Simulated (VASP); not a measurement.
# Te2Pt in VASP: a series of runs

The runs below take Te2Pt through single point, with PBE+D3(BJ).

Everything below comes from runs of VASP 6.6.1. Logs are shortened: lines on timing, memory, paths and dates and some standing lists are left out, and cuts for length are marked.

### Step 1. The cell of the first run

The cell holds a slab with vacuum, 3 atoms: a = 4.133 Å, b = 4.133 Å, c = 31.438 Å, α = 90.00°, β = 90.00°, γ = 120.00°.

### Step 2. Single point, PBE+D3(BJ)

Input file INCAR:

```
  PREC = Accurate
  ENCUT = 400
  EDIFF = 1E-6
  ISMEAR = 0
  SIGMA = 0.02
  LREAL = F
  LASPH = T
  NELM = 120
  ALGO = Normal
  ISIF = 2
  LWAVE = F
  LCHARG = F
  LDIPOL = T
  IDIPOL = 3
  DIPOL = 0.5 0.5 0.500
  GGA = PE
  IVDW = 12
  NBANDS = 18
  GGA_COMPAT = F
  NELMDL = -8
```

Input file KPOINTS:

```
Automatic mesh
0
Gamma
  9 9 1
```

Input file POSCAR:

```
Te2Pt
1.0
    4.1330000000      0.0000000000      0.0000000000
   -2.0665000000      3.5792829938      0.0000000000
    0.0000000000      0.0000000000     31.4383923286
Te Pt
2 1
Direct
    0.6666666667      0.3333333333      0.4528760891
    0.3333333333      0.6666666667      0.5471239109
    0.0000000000      0.0000000000      0.5000000000
```

Potentials or basis: VASP PAW PBE potentials, release 64 (Te, Pt).

Started as:

```console
> cat potpaw_PBE.64/Te/POTCAR potpaw_PBE.64/Pt/POTCAR > POTCAR
> mpirun -np 1 vasp_std > vasp.out
```

OUTCAR:

```text
PREC = Accurate
   ENCUT = 400
   EDIFF = 1E-6
   ISMEAR = 0
   LREAL = F
   LASPH = T
   NELM = 120
   ISIF = 2
   GGA = PE
   IVDW = 12
   NELMDL = -8
 IVDW          = 12

 ion  position               nearest neighbor table
   1  0.667  0.333  0.453-   3 2.81   3 2.81   3 2.81
   2  0.333  0.667  0.547-   3 2.81   3 2.81   3 2.81
   3  0.000  0.000  0.500-   1 2.81   2 2.81   2 2.81   1 2.81   1 2.81   2 2.81

  LATTYP: Found a hexagonal cell.
 ALAT       =     4.1330000000
 C/A-ratio  =     7.6066761018

  Lattice vectors:

 A1 = (   4.1330000000,   0.0000000000,   0.0000000000)
 A2 = (  -2.0665000000,   3.5792829938,   0.0000000000)
 A3 = (   0.0000000000,   0.0000000000,  31.4383923286)

Analysis of symmetry for initial positions (statically):
=====================================================================
 Subroutine PRICEL returns:
 Original cell was already a primitive cell.

 Routine SETGRP: Setting up the symmetry group for a
 hexagonal supercell.

 Subroutine GETGRP returns: Found 12 space group operations
 (whereof 12 operations were pure point group operations)
 out of a pool of 24 trial point group operations.

The static configuration has the point symmetry D_3d.

Analysis of symmetry for dynamics (positions and initial velocities):
=====================================================================
 Subroutine PRICEL returns:
 Original cell was already a primitive cell.

 Routine SETGRP: Setting up the symmetry group for a
 hexagonal supercell.

 Subroutine GETGRP returns: Found 12 space group operations
 (whereof 12 operations were pure point group operations)
 out of a pool of 24 trial point group operations.

The dynamic configuration has the point symmetry D_3d.

 Subroutine INISYM returns: Found 12 space group operations
 (whereof 12 operations are pure point group operations),
 and found     1 'primitive' translations

----------------------------------------------------------------------------------------

                                     Primitive cell

  volume of cell :     465.0737

  direct lattice vectors                    reciprocal lattice vectors
     4.133000000  0.000000000  0.000000000     0.241954996  0.139692782  0.000000000
    -2.066500000  3.579282994  0.000000000     0.000000000  0.279385565  0.000000000
     0.000000000  0.000000000 31.438392329     0.000000000  0.000000000  0.031808242

  length of vectors
     4.133000000  4.133000000 31.438392329     0.279385565  0.279385565  0.031808242

  position of ions in fractional coordinates (direct lattice)
     0.666666667  0.333333333  0.452876089
     0.333333333  0.666666667  0.547123911
     0.000000000  0.000000000  0.500000000

  ion indices of the primitive-cell ions
   primitive index   ion index
                 1           1
                 2           2
                 3           3

----------------------------------------------------------------------------------------

 KPOINTS: Automatic mesh

Automatic generation of k-mesh.
 Grid dimensions read from file:
 generate k-points for:    9    9    1

 Generating k-lattice:

  Cartesian coordinates                     Fractional coordinates (reciprocal lattice)
     0.026883888  0.015521420  0.000000000     0.111111111  0.000000000  0.000000000
     0.000000000  0.031042841  0.000000000     0.000000000  0.111111111  0.000000000
     0.000000000  0.000000000  0.031808242     0.000000000  0.000000000  1.000000000

  Length of vectors
     0.031042841  0.031042841  0.031808242

  Shift w.r.t. Gamma in fractional coordinates (k-lattice)
     0.000000000  0.000000000  0.000000000

 Subroutine IBZKPT returns following result:
 ===========================================

 Found     12 irreducible k-points:

 Following reciprocal coordinates:
            Coordinates               Weight
  0.000000  0.000000  0.000000      1.000000
  0.111111 -0.000000  0.000000      6.000000
  0.222222 -0.000000  0.000000      6.000000
  0.333333 -0.000000  0.000000      6.000000
  0.444444 -0.000000  0.000000      6.000000
  0.111111  0.111111  0.000000      6.000000
  0.222222  0.111111  0.000000     12.000000
  0.333333  0.111111  0.000000     12.000000
  0.444444  0.111111  0.000000      6.000000
  0.222222  0.222222  0.000000      6.000000
  0.333333  0.222222  0.000000     12.000000
  0.333333  0.333333  0.000000      2.000000
   k-points           NKPTS =     12   k-points in BZ     NKDIM =     12   number of bands    NBANDS=     18
   number of dos      NEDOS =    301   number of ions     NIONS =      3
   total plane-waves  NPLWV = 164640
   dimension x,y,z NGX =    28 NGY =   28 NGZ =  210
   dimension x,y,z NGXF=    56 NGYF=   56 NGZF=  420
   ions per type =               2   1
   NGX,Y,Z   is equivalent  to a cutoff of  11.26, 11.26, 11.10 a.u.
   NGXF,Y,Z  is equivalent  to a cutoff of  22.53, 22.53, 22.21 a.u.
 SYSTEM =  unknown system
   PREC   = accura    normal or accurate (medium, high low for compatibility)
   ISTART =      0    job   : 0-new  1-cont  2-samecut
   ICHARG =      2    charge: 1-file 2-atom 10-const
   ISPIN  =      1    spin polarized calculation?
   LNONCOLLINEAR =      F non collinear calculations
   LSORBIT =      F    spin-orbit coupling
   LASPH  =      T    aspherical Exc in radial PAW
   ENCUT  =  400.0 eV  29.40 Ry    5.42 a.u.   6.74  6.74 51.27*2*pi/ulx,y,z
   NELM   =    120;   NELMIN=  2; NELMDL= -8     # of ELM steps
   EDIFF  = 0.1E-05   stopping-criterion for ELM
   LREAL  =      F    real-space projection
   EDIFFG = 0.1E-04   stopping-criterion for IOM
   NSW    =      0    number of steps for IOM
   IBRION =     -1    ionic relax: 0-MD 1-quasi-New 2-CG
   NFREE  =      0    steps in history (QN), initial steepest desc. (CG)
   ISIF   =      2    stress and relaxation
   ISYM   =      2    0-nonsym 1-usesym 2-fastsym
   POTIM  = 0.5000    time-step for ionic-motion
   TEBEG  =    0.0;   TEEND  =   0.0 temperature during run
   PSTRESS=    0.0 pullay stress
   NELECT =      22.0000    total number of electrons
   NUPDOWN=      -1.0000    fix difference up-down
   EMIN   =  10.00;   EMAX   =-10.00  energy-range for DOS
   EFERMI =   0.00;   METHOD = LEGACY
   ISMEAR =     0;   SIGMA  =   0.02  broadening in eV -4-tet -1-fermi 0-gaus
   EFERMI_NEDOS =   21; number of points for ismear=-14 and -15
   IALGO  =     38    algorithm
   IMIX   =      4    mixing-type and parameters
     AMIX     =   0.40;   BMIX     =  1.00
     AMIX_MAG =   1.60;   BMIX_MAG =  1.00
  volume/ion in A,a.u.               =     155.02      1046.16
  Fermi-wavevector in a.u.,A,eV,Ry     =   0.592073  1.118855  4.769526  0.350550
  Thomas-Fermi vector in A             =   1.640746
   LORBIT       =      0    0 simple, 1 ext, 2 COOP (PROOUT), +10 PAW based schemes
   GGA     = PE    functional components
   LHFCALC =     F    Hartree Fock is set to
   AEXX    =    0.0000 exact exchange contribution
   IVDW    =    12    specifies the selected vdW correction
   LEPSILON=     F    determine dielectric tensor
   LRPA    =     F    only Hartree local field effects (RPA)
 non-spin polarized calculation
 Gauss-broadening in eV      SIGMA  =   0.02
  energy-cutoff  :      400.00
  volume of cell :      465.07
 maximum number of plane-waves:      8479
 NGX is ok and might be reduce to    28

 dipolmoment           0.000000      0.000000      0.000000 electrons x Angstroem

 number of electron      21.9999998 magnetization

 dipolmoment           0.000000      0.000000     -0.000000 electrons x Angstroem

 Free energy of the ion-electron system (eV)
  ---------------------------------------------------
  ext. energy  EPLUGINS =         0.00000000
  ---------------------------------------------------
  free energy    TOTEN  =       -13.23388530 eV

  energy without entropy =      -13.23388530  energy(sigma->0) =      -13.23388530

 E-fermi :  -2.6812     XC(G=0):  -2.2235

 val. band max:       -2.7809770762   @ k =   0.0000   0.0000   0.0000
 cond. band min:      -2.1577280887   @ k =   0.2222  -0.0000   0.0000
 fundamental gap:      0.6232489875
 Fermi energy:        -2.6811671407

 k-point     1 :       0.0000    0.0000    0.0000
  band No.  band energies     occupation
      1     -14.8292      2.00000
      2     -13.4064      2.00000
      3      -7.2968      2.00000
      4      -7.0787      2.00000
      5      -7.0787      2.00000
      6      -5.5819      2.00000
[... 10 lines left out ...]
     17       1.9783      0.00000
     18       2.2830      0.00000

 k-point     2 :       0.1111   -0.0000    0.0000
  band No.  band energies     occupation
      1     -14.7212      2.00000
      2     -13.3924      2.00000
      3      -7.1993      2.00000
      4      -7.1122      2.00000
      5      -7.0292      2.00000
      6      -5.6929      2.00000
[... 10 lines left out ...]
     17       2.1970      0.00000
     18       2.3970      0.00000

 k-point     3 :       0.2222   -0.0000    0.0000
  band No.  band energies     occupation
      1     -14.4196      2.00000
      2     -13.3617      2.00000
      3      -7.1775      2.00000
      4      -6.9482      2.00000
      5      -6.9151      2.00000
      6      -6.1643      2.00000
[... 10 lines left out ...]
     17       2.6414      0.00000
     18       2.8884      0.00000

 k-point     4 :       0.3333   -0.0000    0.0000
  band No.  band energies     occupation
      1     -14.0015      2.00000
      2     -13.3457      2.00000
      3      -7.5093      2.00000
      4      -6.8769      2.00000
      5      -6.8299      2.00000
      6      -6.2694      2.00000
[... 123 lines left out ...]
      4      -6.9866      2.00000
      5      -6.7097      2.00000
      6      -6.2059      2.00000
[... 10 lines left out ...]
     17       3.8051      0.00000
     18       3.8097      0.00000

 k-point    11 :       0.3333    0.2222    0.0000
  band No.  band energies     occupation
      1     -13.4990      2.00000
      2     -13.3596      2.00000
      3      -7.7995      2.00000
      4      -6.9839      2.00000
      5      -6.6591      2.00000
      6      -6.1257      2.00000
[... 10 lines left out ...]
     17       4.0592      0.00000
     18       4.3527      0.00000

 k-point    12 :       0.3333    0.3333    0.0000
  band No.  band energies     occupation
      1     -13.3783      2.00000
      2     -13.3783      2.00000
      3      -7.6815      2.00000
      4      -7.0094      2.00000
      5      -7.0094      2.00000
      6      -6.0215      2.00000
[... 10 lines left out ...]
     17       4.3115      0.00000
     18       4.4905      0.00000

------------------------ aborting loop because EDIFF is reached ----------------------------------------

 vacuum level on the upper side and lower side of the slab       (xc-potential included)        -0.011        -0.011

 Edisp (eV)   -0.94266

 E8    (eV) :    -0.4607

  FORCE on cell =-STRESS in cart. coord.  units (eV):
  Direction    XX          YY          ZZ          XY          YZ          ZX
  --------------------------------------------------------------------------------------
  -------------------------------------------------------------------------------------
  Total      -5.33514    -5.33514    -4.03421     0.00000     0.00000     0.00000
  in kB     -18.37953   -18.37953   -13.89783     0.00000     0.00000     0.00000
  external pressure =      -16.89 kB  Pullay stress =        0.00 kB

 VOLUME and BASIS-vectors are now :
 -----------------------------------------------------------------------------
  energy-cutoff  :      400.00
  volume of cell :      465.07
      direct lattice vectors                 reciprocal lattice vectors
     4.133000000  0.000000000  0.000000000     0.241954996  0.139692782  0.000000000
    -2.066500000  3.579282994  0.000000000     0.000000000  0.279385565  0.000000000
     0.000000000  0.000000000 31.438392329     0.000000000  0.000000000  0.031808242

 POSITION                                       TOTAL-FORCE (eV/Angst)
 -----------------------------------------------------------------------------------
      2.06650      1.19309     14.23770        -0.000000      0.000000      1.354625
     -0.00000      2.38619     17.20070        -0.000000      0.000000     -1.354625
      0.00000      0.00000     15.71920         0.000000      0.000000      0.000000
 -----------------------------------------------------------------------------------
    total drift:                                0.000000     -0.000000      0.000000

  FREE ENERGIE OF THE ION-ELECTRON SYSTEM (eV)
  ---------------------------------------------------
  free  energy   TOTEN  =       -14.1765477491 eV

  energy  without entropy=      -14.1765477491  energy(sigma->0) =      -14.17654775

 vacuum level on the upper side and lower side of the slab         2.016         2.016
```

Wall time 2.1 min (1 thread of Intel Xeon 8481C, shared host); peak memory 0.45 GiB.

What came out:

| Item | Value |
| --- | --- |
| Free energy | -14.1765 eV |
| Largest force | 1.355 eV/Å |
| Band gap on the k mesh | 0.62 eV (least direct gap 1.03 eV) |
| Dispersion energy per atom | -0.314 eV |

Forces in eV/Å, atoms in the order of the input:
```
Te   0.000  0.000  1.355
Te   0.000  0.000 -1.355
Pt   0.000  0.000  0.000
```

Caveat: spin-orbit coupling is left out, which moves the levels of the heavy elements.

### Step 3. Single point, PBE+D3(BJ)

This run uses another cell than the first one.

Input file INCAR:

```
SYSTEM = Te2Pt
ALGO     = Normal         ! electronic algorithm
DIPOL    = 0.5 0.5 0.500
EDIFF    = 1E-6           ! SCF threshold, eV
ENCUT    = 400            ! plane-wave cutoff, eV
GGA      = PE             ! functional
GGA_COMPAT= .False.      
IDIPOL   = 3            
ISIF     = 2              ! what is computed and relaxed
ISMEAR   = 0              ! smearing method
IVDW     = 12             ! dispersion correction
LASPH    = .True.         ! aspherical terms in the spheres
LCHARG   = .True.         ! write CHGCAR
LDIPOL   = .True.       
LELF     = .True.         ! ELF
LREAL    = .False.        ! projectors in reciprocal space
LVACPOTAV= .True.       
LVHAR    = .True.       
LWAVE    = .False.        ! write WAVECAR
NBANDS   = 18             ! bands
NELM     = 120            ! most SCF steps
NELMDL   = -8           
PREC     = Accurate       ! precision mode
SIGMA    = 0.02           ! smearing width, eV
```

Input file KPOINTS:

```
k-points
0
Gamma
  9 9 1
  0 0 0
```

Input file POSCAR:

```
Te2Pt
1.0
    3.9740000000      0.0000000000      0.0000000000
   -1.9870000000      3.4415849546      0.0000000000
    0.0000000000      0.0000000000     31.4383923286
Te Pt
2 1
Direct
    0.6666666667      0.3333333333      0.4536553910
    0.3333333333      0.6666666667      0.5463446090
    0.0000000000      0.0000000000      0.5000000000
```

Potentials or basis: VASP PAW PBE potentials, release 64 (Te, Pt).

Started as:

```console
> cat potpaw_PBE.64/Te/POTCAR potpaw_PBE.64/Pt/POTCAR > POTCAR
> mpirun -np 1 vasp_std > vasp.out
```

It took 2 min on 1 thread of Intel Xeon (Emerald Rapids), shared host; peak memory 0.45 GiB.

Results (log left out):

```
Free energy                            : -14.4860 eV
Largest force                          : 0.528 eV/Å
Band gap on the k mesh                 : 0.52 eV (least direct gap 1.12 eV)
Dispersion energy per atom             : -0.343 eV
Ionisation potential of the upper face : 4.59 eV
```

Forces on the atoms (eV/Å):
```
Te   0.000  0.000  0.528
Te   0.000  0.000 -0.528
Pt   0.000  0.000  0.000
```

Levels at points of the mesh, in eV from the valence-band top:
```tsv
k point	band 7	band 8	band 9	band 10	band 11	band 12	band 13	band 14	band 15	band 16
(0.00, 0.00, 0.00)	-3.36	-2.15	-0.94	0.00	0.00	2.21	2.21	3.63	4.06	4.45
```

Caveat: spin-orbit coupling is left out, which moves the levels of the heavy elements.

(Part 1 of 2 ends here.)
